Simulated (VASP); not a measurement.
Set up this calculation in VASP 6.6.1, as the native input.

```yaml
Task: single point
Functional: PBE
Dispersion: D3(BJ)
Potentials_or_basis: VASP PAW PBE potentials, release 64 (C, F)
Cutoff: 520 eV
k_mesh: 1 × 1 × 1
Occupations: fermi-dirac, width 0.02 eV
Spin: no spin polarisation
Dipole_correction: no
Further_INCAR_settings: LREAL = Auto; ALGO = Normal; EDIFF = 1e-07; NBANDS = 154
```

The structure of CF4 lies in POSCAR:

```
CF4
1.0
    8.9958830000      0.0000000000      0.0000000000
    0.0000000000      8.9958830000      0.0000000000
    0.0000000000      0.0000000000      8.9958830000
C F
8 32
Direct
    1.1144542453      0.3592643435      0.7013096991
    0.4270397914      0.5811325025      1.0955011309
    0.0397070527      0.3597979209      0.2195004092
    0.2819511992      0.8266114622      0.6315222197
    0.7763884879      0.6947511434      0.4664689392
    0.9491008276      0.8130052381      0.0376616726
    0.4794860049      0.0926201463      0.1968344853
    0.5736290701      0.1366180507      0.7151938281
    1.0366519885      0.3956365373      0.5820106820
    1.0822172765      0.2270705388      0.7533890781
    1.2615993338      0.3671679589      0.6804334827
    1.0825841110      0.4613777213      0.8010442110
    0.5499293399      0.6293767938      1.0187215641
    0.4828875609      0.5128901743      1.2194911828
    0.3420120070      0.6954514637      1.1357639934
    0.3511495203      0.4863669303      1.0243908241
    0.1500686481      0.4692146396      0.2387981258
   -0.0888851044      0.4317975234      0.2509370120
    0.0421303834      0.2972915499      0.0831824958
    0.0586935157      0.2481913115      0.3121761366
    0.3287170364      0.7999881724      0.7673621367
    0.1429098177      0.8770678765      0.6566448230
    0.3698136136      0.9240782700      0.5643581625
    0.2784273651      0.7051114382      0.5497737132
    0.7467638252      0.8412292601      0.4565755246
    0.9313149137      0.6741750643      0.4563643169
    0.7245758977      0.6461622500      0.5963950398
    0.7153939196      0.6240410197      0.3588641604
    1.0071718363      0.7457522513     -0.0851055977
    0.9988680377      0.9523245245      0.0303472155
    0.7989321337      0.8009219328      0.0360053593
    0.9987235272      0.7437068712      0.1533034611
    0.5556764133      0.1371293957      0.0728555496
    0.4953265844      0.1985241471      0.2976917330
    0.3377989687      0.0731223383      0.1629078546
    0.5363008834     -0.0345713700      0.2460236533
    0.6609690233      0.2499254381      0.7599142852
    0.6324337477      0.0094709991      0.7509657473
    0.4377335721      0.1558046053      0.7739985058
    0.5632243105      0.1485234968      0.5695938909
```

One way to write it, as run:

INCAR

```
PREC = Accurate
ENCUT = 520
EDIFF = 1E-7
ISMEAR = -1
SIGMA = 0.02
LREAL = Auto
LASPH = True
NELM = 60
ALGO = Normal
ISIF = 2
LWAVE = False
LCHARG = True
GGA = PE
IVDW = 12
LELF = True
LVHAR = True
NBANDS = 154
```

KPOINTS

```
regular mesh
0
Gamma
  1 1 1
```

Potentials or basis: VASP PAW PBE potentials, release 64 (C, F).

The run is started by

```bash
$ cat potpaw_PBE.64/C/POTCAR potpaw_PBE.64/F/POTCAR > POTCAR
$ mpirun -np 1 vasp_gam > vasp.out
```

Results of the run:

| Item | Value |
| --- | --- |
| Pressure | 2.0 GPa |
| Largest force | 3.590 eV/Å |
| Band gap on the k mesh | 8.52 eV |
| Dispersion energy per atom | -0.029 eV |

Caveat: the k points lie up to 0.70 Å⁻¹ apart; the atoms stand as in a frame of molecular dynamics.

It took 110 s on 1 thread of Intel(R) Xeon(R) 6975P-C (Granite Rapids), with other jobs on the host, peak memory 0.65 GiB.
